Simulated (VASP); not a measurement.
# MnO (Fm-3m) in VASP: phonons with PBE+U

Aim: the phonons of MnO with PBE+U.

Program: VASP 6.6.1. These are calculated values, not measurements. Logs are shortened: lines on timing, memory, paths and dates and some standing lists are left out, and cuts for length are marked.

## 1. The cell of the first run

It takes space group Fm-3m (No. 225, cubic). Conventional cell: a = 4.445 Å, b = 4.445 Å, c = 4.445 Å, α = 90.00°, β = 90.00°, γ = 90.00°. Within 2.9 Å of Mn (site symmetry m-3m) lie 6 O at 2.22 Å. O (site symmetry m-3m) has 6 Mn at 2.22 Å within 2.9 Å.

## 2. Phonons, PBE+U, collinear spin, ferromagnetic start

Input file INCAR:

```
SYSTEM = MnO
ALGO = Normal ; EDIFF = 1E-8
ENCUT = 600 ; GGA = PE
GGA_COMPAT = .FALSE. ; IBRION = 6
ISIF = 2 ; ISMEAR = -1
ISPIN = 2 ; LASPH = .TRUE.
LCHARG = .TRUE. ; LDAU = .TRUE.
LDAUJ = 0 0 ; LDAUL = 2 -1
LDAUPRINT = 1 ; LDAUTYPE = 2
LDAUU = 4 0 ; LMAXMIX = 4
LORBIT = 11 ; LREAL = .FALSE.
LWAVE = .FALSE. ; MAGMOM = 4.5 0
NBANDS = 20 ; NELM = 200
NFREE = 2 ; NSW = 1
POTIM = 0.015 ; PREC = Accurate
SIGMA = 0.05
```

Input file KPOINTS:

```
k-points
0
G
  6 6 6
  0 0 0
```

Input file POSCAR:

```
MnO
1.0
    0.0000000000      2.2225000000      2.2225000000
    2.2225000000      0.0000000000      2.2225000000
    2.2225000000      2.2225000000      0.0000000000
Mn O
1 1
Direct
    0.0000000000      0.0000000000      0.0000000000
    0.5000000000      0.5000000000      0.5000000000
```

Potentials or basis: VASP PAW PBE potentials, release 64 (Mn_pv, O).

Started as:

```console
$ cat potpaw_PBE.64/Mn_pv/POTCAR potpaw_PBE.64/O/POTCAR > POTCAR
$ mpirun -np 1 vasp_std > vasp.out
```

OUTCAR:

```text
SYSTEM = MnO
   EDIFF = 1E-8
   ENCUT = 600
   GGA = PE
   IBRION = 6
   ISIF = 2
   ISMEAR = -1
   ISPIN = 2
   LASPH = .TRUE.
   LORBIT = 11
   LREAL = .FALSE.
   NELM = 200
   NFREE = 2
   NSW = 1
   POTIM = 0.015
   PREC = Accurate

 ion  position               nearest neighbor table
   1  0.000  0.000  0.000-   2 2.22   2 2.22   2 2.22   2 2.22   2 2.22   2 2.22
   2  0.500  0.500  0.500-   1 2.22   1 2.22   1 2.22   1 2.22   1 2.22   1 2.22

  LATTYP: Found a face centered cubic cell.
 ALAT       =     4.4450000000

  Lattice vectors:

 A1 = (   0.0000000000,   2.2225000000,   2.2225000000)
 A2 = (   2.2225000000,   0.0000000000,   2.2225000000)
 A3 = (   2.2225000000,   2.2225000000,   0.0000000000)

Analysis of symmetry for initial positions (statically):
=====================================================================
 Subroutine PRICEL returns:
 Original cell was already a primitive cell.

 Routine SETGRP: Setting up the symmetry group for a
 face centered cubic supercell.

 Subroutine GETGRP returns: Found 48 space group operations
 (whereof 48 operations were pure point group operations)
 out of a pool of 48 trial point group operations.

The static configuration has the point symmetry O_h .

Analysis of symmetry for dynamics (positions and initial velocities):
=====================================================================
 Subroutine PRICEL returns:
 Original cell was already a primitive cell.

 Routine SETGRP: Setting up the symmetry group for a
 face centered cubic supercell.

 Subroutine GETGRP returns: Found 48 space group operations
 (whereof 48 operations were pure point group operations)
 out of a pool of 48 trial point group operations.

The dynamic configuration has the point symmetry O_h .

Analysis of structural, dynamic, and magnetic symmetry:
=====================================================================
 Subroutine PRICEL returns:
 Original cell was already a primitive cell.

 Routine SETGRP: Setting up the symmetry group for a
 face centered cubic supercell.

 Subroutine GETGRP returns: Found 48 space group operations
 (whereof 48 operations were pure point group operations)
 out of a pool of 48 trial point group operations.

[... 332 lines left out ...]

 val. band max:        6.8904984910   @ k =   0.5000   0.0000   0.0000
 cond. band min:       7.1244054677   @ k =   0.0000   0.0000   0.0000
 fundamental gap:      0.2339069767
 Fermi energy:         7.0797010621

 spin component 1

 k-point     1 :       0.0000    0.0000    0.0000
  band No.  band energies     occupation
      1     -42.8459      1.00000
      2     -42.8459      1.00000
      3     -42.8458      1.00000
      4     -12.4375      1.00000
      5       2.6844      1.00000
      6       2.6844      1.00000
[... 541 lines left out ...]
     19      31.5932      0.00000
     20      32.9485      0.00000

 [... further k-points ...]

 spin component 2

 k-point     1 :       0.0000    0.0000    0.0000
  band No.  band energies     occupation
      1     -37.8860      1.00000
      2     -37.8860      1.00000
      3     -37.8860      1.00000
      4     -12.0615      1.00000
      5       4.4246      1.00000
      6       4.4255      1.00000
[... 541 lines left out ...]
     19      33.1278      0.00000
     20      34.6739      0.00000

 [... further k-points ...]

------------------------ aborting loop because EDIFF is reached ----------------------------------------

  FORCE on cell =-STRESS in cart. coord.  units (eV):
  Direction    XX          YY          ZZ          XY          YZ          ZX
  --------------------------------------------------------------------------------------
  -------------------------------------------------------------------------------------
  Total        1.0530268      1.0450407      1.0450407     -0.0000000      0.0000000      0.0000000
  in kB       76.8413030     76.2585405     76.2585405     -0.0000000      0.0000000      0.0000000
  external PRESSURE =      76.4527947 kB  Pullay stress =       0.0000000 kB
[... 17 lines left out ...]
  FREE ENERGIE OF THE ION-ELECTRON SYSTEM (eV)
  ---------------------------------------------------
  free  energy   TOTEN  =       -15.4392894556 eV

  energy  without entropy=      -15.4387869032  energy(sigma->0) =      -15.43903818

 INTERNAL STRAIN TENSORS FROM DISPLACED ATOMS
 ============================================

 INTERNAL STRAIN TENSOR FOR ION    1 for displacements in x,y,z  (eV/Angst):
          X           Y           Z          XY          YZ          ZX
  --------------------------------------------------------------------------------
  x     0.00000     0.00000     0.00000     0.00000     0.00000     0.00000
  y     0.00000     0.00000     0.00000     0.00000     0.00000     0.00000
  z     0.00000     0.00000     0.00000     0.00000     0.00000     0.00000

 INTERNAL STRAIN TENSOR FOR ION    2 for displacements in x,y,z  (eV/Angst):
          X           Y           Z          XY          YZ          ZX
  --------------------------------------------------------------------------------
  x     0.00000     0.00000     0.00000     0.00000     0.00000     0.00000
  y     0.00000     0.00000     0.00000     0.00000     0.00000     0.00000
  z     0.00000     0.00000     0.00000     0.00000     0.00000     0.00000

 Eigenvectors and eigenvalues of the dynamical matrix
 ----------------------------------------------------

   1 f  =    8.902599 THz    55.936682 2PiTHz  296.958752 cm-1    36.818176 meV
             X         Y         Z           dx          dy          dz
      0.000000  0.000000  0.000000     0.000000    0.474641    0.000000
      2.222500  2.222500  2.222500     0.000000   -0.880180    0.000000
[... 21 lines left out ...]
   6 f/i=    0.002826 THz     0.017756 2PiTHz    0.094262 cm-1     0.011687 meV
             X         Y         Z           dx          dy          dz
      0.000000  0.000000  0.000000     0.000000    0.000000    0.880180
      2.222500  2.222500  2.222500     0.000000    0.000000    0.474641

 ELASTIC MODULI CONTR FROM IONIC RELAXATION (kBar)
 Direction    XX          YY          ZZ          XY          YZ          ZX
 --------------------------------------------------------------------------------
 XX           0.0000      0.0000      0.0000      0.0000      0.0000      0.0000
 YY           0.0000      0.0000      0.0000      0.0000      0.0000      0.0000
 ZZ           0.0000      0.0000      0.0000      0.0000      0.0000      0.0000
 XY           0.0000      0.0000      0.0000      0.0000      0.0000      0.0000
 YZ           0.0000      0.0000      0.0000      0.0000      0.0000      0.0000
 ZX           0.0000      0.0000      0.0000      0.0000      0.0000      0.0000
 --------------------------------------------------------------------------------

 total charge

# of ion       s       p       d       tot
------------------------------------------
    1        0.208   6.184   4.959  11.352
    2        1.552   3.458   0.000   5.010
--------------------------------------------------
tot          1.760   9.642   4.959  16.361

 magnetization (x)

# of ion       s       p       d       tot
------------------------------------------
    1        0.033   0.027   4.565   4.624
    2        0.024   0.131   0.000   0.155
--------------------------------------------------
tot          0.057   0.158   4.565   4.779
```

Run time: 3.2 min. Hardware: 1 thread of Intel Xeon 8481C, shared host; peak memory 0.2 GiB.

What came out:

```
Net moment                                              : 5.00 μB per cell
Site moments                                            : Mn +4.62; O +0.15 μB
Valence electrons inside the program's atomic spheres   : Mn 11.35; O 5.01
Highest phonon frequency at Γ, LO-TO splitting left out : 297 cm⁻¹
```

Phonon frequencies in cm⁻¹ (negative: imaginary):
```tsv
q point	frequencies
(0.000, 0.000, 0.000)	0 0 0 297 297 297
```

Eigenvalues of the final occupation matrices:
```csv
site,spin,trace,eigenvalues
site 1 d,1,4.78,0.94 0.94 0.94 0.98 0.98
site 1 d,2,0.20,0.02 0.02 0.02 0.07 0.07
```

Caveat: the k points lie up to 0.41 Å⁻¹ apart; the cell stands under pressure or tension, which shifts response properties; a cell with one magnetic atom can't hold antiferromagnetic order, which such compounds often take.
